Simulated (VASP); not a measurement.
Wanted: the native input for a VASP 6.6.1 run.

- Task: single point
- Functional: PBE
- Potentials or basis: VASP PAW PBE potentials, release 64 (Al, Cu)
- Cutoff: 600 eV
- k mesh: 3 × 3 × 3
- Occupations: gaussian, width 0.2 eV
- Spin: no spin polarisation
- Dipole correction: no
- Further INCAR settings: ALGO = Normal; EDIFF = 1e-06; NBANDS = 34

The structure of Al5Cu3 lies in POSCAR:

```
Al5Cu3
1.0
    5.1713417347      0.0000000000      0.0000000000
    0.0000000000      5.1713417347      0.0000000000
    0.0000000000      0.0000000000      5.1713417347
Al Cu
5 3
Direct
    0.5000000000      0.0000000000      0.0000000000
    0.0000000000      0.5000000000      0.0000000000
    0.0000000000      0.0000000000      0.5000000000
    0.0000000000      0.0000000000      0.0000000000
    0.5000000000      0.5000000000      0.5000000000
    0.0000000000      0.5000000000      0.5000000000
    0.5000000000      0.0000000000      0.5000000000
    0.5000000000      0.5000000000      0.0000000000
```

The cell was generated, and may not be a known phase.

The input as run:

INCAR

```
SYSTEM = Al5Cu3
  PREC = Accurate
  ENCUT = 600
  EDIFF = 1E-6
  ISMEAR = 0
  SIGMA = 0.2
  LREAL = .FALSE.
  LASPH = .TRUE.
  NELM = 120
  ALGO = Normal
  ISIF = 2
  LWAVE = .FALSE.
  LCHARG = .TRUE.
  GGA = PE
  LELF = .TRUE.
  LVHAR = .TRUE.
  NBANDS = 34
  GGA_COMPAT = .FALSE.
```

KPOINTS

```
regular mesh
0
G
  3 3 3
  0 0 0
```

Potentials or basis: VASP PAW PBE potentials, release 64 (Al, Cu).

Launch:

```console
$ cat potpaw_PBE.64/Al/POTCAR potpaw_PBE.64/Cu/POTCAR > POTCAR
$ mpirun -np 1 vasp_std > vasp.out
```

It gave:

```
Pressure               : -0.3 GPa
Band gap on the k mesh : zero (bands 24 and 25 overlap by 2.25 eV)
```

Caveat: the k points lie up to 0.41 Å⁻¹ apart, too coarse for converged energies and pressures of a metal.

Wall time 33 s on 1 thread of Intel(R) Xeon(R) Processor (Emerald Rapids), on a shared host, peak memory 0.25 GiB.
